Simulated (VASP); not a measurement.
A run of VASP 6.6.1:

The input INCAR:

```
SYSTEM = PbSe
  PREC = Accurate
  ENCUT = 520
  EDIFF = 1E-7
  ISMEAR = 0
  SIGMA = 0.05
  LREAL = .FALSE.
  LASPH = .TRUE.
  NELM = 60
  ALGO = Normal
  ISIF = 2
  LWAVE = .FALSE.
  LCHARG = .FALSE.
  NBANDS = 28
```

File KPOINTS:

```
regular mesh
0
G
  8 8 6
  0 0 0
```

Contents of POSCAR:

```
PbSe
1.0
    2.1871997388     -6.0419381398      0.0000000000
    2.1871997388      6.0419381398      0.0000000000
    0.0000000000      0.0000000000      4.4504935700
Pb Se
2 2
Direct
    0.6317607300      0.3682392700      0.7500000000
    0.3682392700      0.6317607300      0.2500000000
    0.8612899600      0.1387100400      0.7500000000
    0.1387100400      0.8612899600      0.2500000000
```

Potentials or basis: VASP PAW LDA potentials, release 64 (Pb_d, Se).

Command:

```sh
$ cat potpaw_LDA.64/Pb_d/POTCAR potpaw_LDA.64/Se/POTCAR > POTCAR
$ mpirun -np 1 vasp_std > vasp.out
```

Hardware: 1 thread of Oxide Virtual Turin-like Processor, with other jobs on the host.

Question: Estimate the wall time of this run.

Answer: It took 5.9 min on 1 thread of Oxide Virtual Turin-like Processor, with other jobs on the host, peak memory 0.35 GiB. Counts: scf iterations 14, k points 84.
